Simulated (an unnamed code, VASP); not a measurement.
# Na: VASP beside the unnamed code

```xyz
1
Lattice="-2.2828 2.2828 2.2828 2.2828 -2.2828 2.2828 2.2828 2.2828 -2.2828" Properties=species:S:1:pos:R:3 pbc="T T T"
Na    0.0000    0.0000    0.0000
```

Alike in both runs: task relaxation of cell and atoms; functional PBEsol; k mesh 14 × 14 × 14; occupations gaussian, width 0.1 eV; no spin polarisation.

```csv
,VASP,unnamed code
version,VASP 6.6.1,unnamed code
potentials or method,"VASP PAW PBE potentials, release 64 (Na_pv), cutoff 600 eV","scalar-relativistic, plane waves, PAW"
valence electrons in the cell,7,9
```

|  | VASP | unnamed code | unnamed code less VASP |
| --- | --- | --- | --- |
| gap on the k mesh at the Fermi level, each at its own relaxed structure (eV) | none | none | - |
| relaxed volume (Å³/atom) | 36.18 | 36.42 | +0.248 |
| relaxed length of the cell vector where the two differ most in proportion (Å) | 3.609 | 3.617 | +0.0082 |

VASP's potentials were made for PBE, not for PBEsol. A gap of «none» marks a metal or a gap that the smearing closes. VASP's potentials hold 7 valence electrons a cell and the unnamed code's 9, so a difference there can come from the potentials and not from the codes.

Noted on VASP's run: the volume moved by over 15 %.

Time and hardware:

- unnamed code: 14 s of wall time on 1 thread of an Intel Xeon Platinum 8259CL (Skylake/Cascade Lake), started by `dft run input.yaml --threads 1 --pin off --max-ram 2560MiB --backend cpu --events-out ev --progress --plain --runs-dir out`.

Each time is that of a single run on a host shared with other jobs, which can slow it. The unnamed code's time covers its whole relaxation, of 6 steps. The unnamed code was a development build.
